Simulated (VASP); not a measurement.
# LiCl (Fm-3m) in VASP: settings compared, part 2 of 2

VASP 6.6.1.

## 3. G0W0 quasiparticle levels, PBE

POSCAR reads:

```
LiCl
1.0
    0.0000000000      2.5560369926      2.5560369926
    2.5560369926      0.0000000000      2.5560369926
    2.5560369926      2.5560369926      0.0000000000
Li Cl
1 1
Direct
    0.0000000000      0.0000000000      0.0000000000
    0.5000000000      0.5000000000      0.5000000000
```

INCAR.step1 reads:

```
SYSTEM = LiCl
  PREC = Accurate
  ENCUT = 500
  EDIFF = 1E-8
  ISMEAR = 0
  SIGMA = 0.01
  LREAL = .False.
  LASPH = .True.
  NELM = 80
  ALGO = Normal
  LWAVE = .True.
  LCHARG = .False.
  GGA = PE
```

INCAR.step2 reads:

```
SYSTEM = LiCl
  PREC = Accurate
  ENCUT = 500
  EDIFF = 1E-8
  ISMEAR = 0
  SIGMA = 0.01
  LREAL = .False.
  LASPH = .True.
  NELM = 1
  ALGO = Exact
  LWAVE = .True.
  LCHARG = .False.
  GGA = PE
  NBANDS = 48
  LOPTICS = .True.
  ISTART = 1
```

INCAR.step3 reads:

```
SYSTEM = LiCl
  PREC = Accurate
  ENCUT = 500
  EDIFF = 1E-8
  ISMEAR = 0
  SIGMA = 0.01
  LREAL = .False.
  LASPH = .True.
  ALGO = EVGW0
  LWAVE = .False.
  LCHARG = .False.
  GGA = PE
  NELMGW = 1
  NBANDS = 48
  ENCUTGW = 150.0
  NOMEGA = 48
  PRECFOCK = Fast
  ISTART = 1
  NBANDSGW = 12
```

KPOINTS reads:

```
regular mesh
0
Gamma
  6 6 6
  0 0 0
```

Potentials or basis: VASP PAW PBE potentials, release 64 (Li_GW, Cl_GW).

Started as:

```
> cat potpaw_PBE.64/Li_GW/POTCAR potpaw_PBE.64/Cl_GW/POTCAR > POTCAR
> cp INCAR.step1 INCAR
> mpirun -np 1 vasp_std > vasp.out
> cp INCAR.step2 INCAR
> mpirun -np 1 vasp_std > vasp.out
> cp INCAR.step3 INCAR
> mpirun -np 1 vasp_std > vasp.out
```

OUTCAR:

```text
SYSTEM = LiCl
   PREC = Accurate
   ENCUT = 500
   EDIFF = 1E-8
   ISMEAR = 0
   LREAL = .False.
   LASPH = .True.
   GGA = PE
   NELMGW = 1
   ENCUTGW = 150.0
   PRECFOCK = Fast
   ISTART = 1

 ion  position               nearest neighbor table
   1  0.000  0.000  0.000-   2 2.56   2 2.56   2 2.56   2 2.56   2 2.56   2 2.56
   2  0.500  0.500  0.500-   1 2.56   1 2.56   1 2.56   1 2.56   1 2.56   1 2.56

  LATTYP: Found a face centered cubic cell.
 ALAT       =     5.1120739852

  Lattice vectors:

 A1 = (   0.0000000000,   2.5560369926,   2.5560369926)
 A2 = (   2.5560369926,   0.0000000000,   2.5560369926)
 A3 = (   2.5560369926,   2.5560369926,   0.0000000000)

Analysis of symmetry for initial positions (statically):
=====================================================================
 Subroutine PRICEL returns:
 Original cell was already a primitive cell.

 Routine SETGRP: Setting up the symmetry group for a
 face centered cubic supercell.

 Subroutine GETGRP returns: Found 48 space group operations
 (whereof 48 operations were pure point group operations)
 out of a pool of 48 trial point group operations.

The static configuration has the point symmetry O_h .

Analysis of symmetry for dynamics (positions and initial velocities):
=====================================================================
 Subroutine PRICEL returns:
 Original cell was already a primitive cell.

 Routine SETGRP: Setting up the symmetry group for a
 face centered cubic supercell.

 Subroutine GETGRP returns: Found 48 space group operations
[... 112 lines left out ...]
   IMIX   =      4    mixing-type and parameters
     AMIX     =   0.40;   BMIX     =  1.00
     AMIX_MAG =   1.60;   BMIX_MAG =  1.00
  volume/ion in A,a.u.               =      16.70       112.69
  Fermi-wavevector in a.u.,A,eV,Ry     =   1.016704  1.921291 14.064155  1.033686
  Thomas-Fermi vector in A             =   2.150062
   LORBIT       =      0    0 simple, 1 ext, 2 COOP (PROOUT), +10 PAW based schemes
   GGA     = PE    functional components
   LHFCALC =     T    Hartree Fock is set to
   PRECFOCK=fast      Normal, Fast or Accurate (Low or Medium for compatibility)
   ENCUT4O =  -1.0   cutoff for four orbital integrals eV
   NKREDX  =     1    reduce k-point grid by
   NKREDY  =     1    reduce k-point grid by
   NKREDZ  =     1    reduce k-point grid by
   AEXX    =    1.0000 exact exchange contribution
   HFSCREEN=    0.0000 screening length (either q_TF or 0.3 A-1)
   HFSCREENC=   0.0000 screening length for correlation (either q_TF or 0.3 A-1)
   ENCUTFOCK=  -1.0 apply spherical cutoff to Coloumb kernel
   IVDW    =     0    specifies the selected vdW correction
   LEPSILON=     F    determine dielectric tensor
   LRPA    =     F    only Hartree local field effects (RPA)
   LRPAFORCE           =     F    calculate RPA forces
   ENCUTGW             = 150.0    cutoff for response function in eV
   ENCUTGWSOFT         = 120.0    soft cutoff for Coulomb kernel in GW response function in eV
   ENCUTLF             =  -1.0    cutoff for local field effects
   NELMGW              =     1    number of iterations in solving QP/BSE equation
   NELMHF              =     1    number of iterations in the inner HF iteration
   NKREDLFX            =     1    NKREDLFY  =   1   NKREDLFZ  =   1
 non-spin polarized calculation
 Gauss-broadening in eV      SIGMA  =   0.01
  energy-cutoff  :      500.00
  volume of cell :       33.40
 maximum number of plane-waves:       869
 NGX is ok and might be reduce to    28
  NGX = 16; NGY = 16; NGZ = 16
   NGX = 13   NGY = 13   NGZ = 13
 maximum number of plane-waves:       150

 QP shifts <psi_nk| G(iteration)W_0 |psi_nk>: iteration 1
 for sc-GW calculations column KS-energies equals QP-energies in previous step
 and V_xc(KS)=  KS-energies - (<T + V_ion + V_H > + <T+V_H+V_ion>^1  + <V_x>^1)

 k-point   1 :       0.0000    0.0000    0.0000
  band No.  KS-energies  QP-energies   sigma(KS)   V_xc(KS)     V^pw_x(r,r')   Z            occupation Imag(sigma)

      1     -14.3304     -15.6112     -16.3818     -14.7361     -24.1366       0.7783       2.0000       1.6279
      2      -0.8845      -2.3378     -16.5804     -14.7574     -18.9240       0.7972       2.0000       0.0692
      3      -0.8845      -2.3378     -16.5804     -14.7574     -18.9240       0.7972       2.0000       0.0692
      4      -0.8845      -2.3378     -16.5804     -14.7574     -18.9240       0.7972       2.0000       0.0692
      5       5.4950       6.4436      -7.4795      -8.6107      -4.1704       0.8386       0.0000      -0.0699
      6      10.9119      12.3679      -7.8348      -9.5904      -4.2888       0.8293       0.0000      -0.0897
      7      10.9119      12.3679      -7.8348      -9.5904      -4.2888       0.8293       0.0000      -0.0897
      8      10.9119      12.3679      -7.8348      -9.5904      -4.2888       0.8293       0.0000      -0.0897
      9      13.4714      15.2993      -8.8420     -11.1128      -4.9027       0.8049       0.0000      -0.1314
     10      13.4714      15.2993      -8.8420     -11.1128      -4.9027       0.8049       0.0000      -0.1314
     11      13.7074      14.9300      -5.7460      -7.2871      -1.4347       0.7933       0.0000      -0.1625
     12      13.7074      14.9300      -5.7460      -7.2871      -1.4347       0.7933       0.0000      -0.1625
[... 228 lines left out ...]
      1     -13.4962     -14.4907     -16.8621     -15.5184     -24.6054       0.7401       2.0000       1.3784
      2      -3.4566      -5.2800     -14.7312     -12.4011     -17.4512       0.7825       2.0000       0.0995
      3      -2.5677      -4.2781     -15.2795     -13.1111     -17.8463       0.7888       2.0000       0.0857
      4      -1.9755      -3.6103     -15.7635     -13.6970     -18.2526       0.7911       2.0000       0.0788
      5       7.8131       9.1009      -7.1888      -8.7326      -3.8472       0.8342       0.0000      -0.0776
      6       8.4705       9.6672      -7.7896      -9.2250      -4.4692       0.8337       0.0000      -0.0781
      7      10.4326      11.9032      -7.2496      -9.0412      -3.5132       0.8208       0.0000      -0.1029
      8      10.5654      11.9837      -8.6770     -10.4273      -4.8816       0.8103       0.0000      -0.1086
      9      14.0952      15.4589      -7.0275      -8.7642      -2.6843       0.7852       0.0000      -0.1750
     10      16.1583      17.7752      -8.1457     -10.2162      -3.6116       0.7809       0.0000      -0.2446
     11      17.1477      19.3334     -10.1302     -12.9425      -5.4375       0.7772       0.0000      -0.2651
     12      17.8209      19.5650      -9.3301     -11.5737      -4.4287       0.7773       0.0000      -0.4246
```

OUTCAR.step1:

```text
SYSTEM = LiCl
   PREC = Accurate
   ENCUT = 500
   EDIFF = 1E-8
   ISMEAR = 0
   LREAL = .False.
   LASPH = .True.
[... 386 lines left out ...]
      0.00000      0.00000      0.00000        -0.000000     -0.000000      0.000000
      2.55604      2.55604      2.55604         0.000000      0.000000     -0.000000
 -----------------------------------------------------------------------------------
    total drift:                                0.000000      0.000000      0.000000

  FREE ENERGIE OF THE ION-ELECTRON SYSTEM (eV)
  ---------------------------------------------------
  free  energy   TOTEN  =        -7.3719499019 eV

  energy  without entropy=       -7.3719499019  energy(sigma->0) =       -7.37194990
```

OUTCAR.step2:

```text
SYSTEM = LiCl
   PREC = Accurate
   ENCUT = 500
   EDIFF = 1E-8
[... 850 lines left out ...]
  --------------------------------------------------------------------------------------------------------------
     0.00000     3.24954     3.24954     3.24954    -0.00000    -0.00000     0.00000
     0.95412     3.27138     3.27138     3.27138    -0.00000    -0.00000     0.00000
     1.90825     3.34076     3.34076     3.34076    -0.00000    -0.00000     0.00000
     2.86237     3.46849     3.46849     3.46849    -0.00000    -0.00000     0.00000
     3.81650     3.67924     3.67924     3.67924    -0.00000    -0.00000     0.00000
     4.77062     4.03003     4.03003     4.03003    -0.00000    -0.00000     0.00000
[... 92 lines left out ...]
    93.50415     0.96603     0.96603     0.96603     0.00000     0.00000    -0.00000
    94.45827     0.96676     0.96676     0.96676     0.00000     0.00000    -0.00000
```

Wall time 2.3 min (1 thread of Intel Xeon 6975P-C (Granite Rapids), shared host); peak memory 0.38 GiB.

What came out:

- Quasiparticle gap: 8.78 eV
- Least direct quasiparticle gap: 8.78 eV
- Band gap of the starting levels on the mesh: 6.38 eV
- Least direct gap of the starting levels on the mesh: 6.38 eV

Caveat: bands, screening cutoff and mesh are small and nothing is extrapolated, so the quasiparticle values aren't converged.
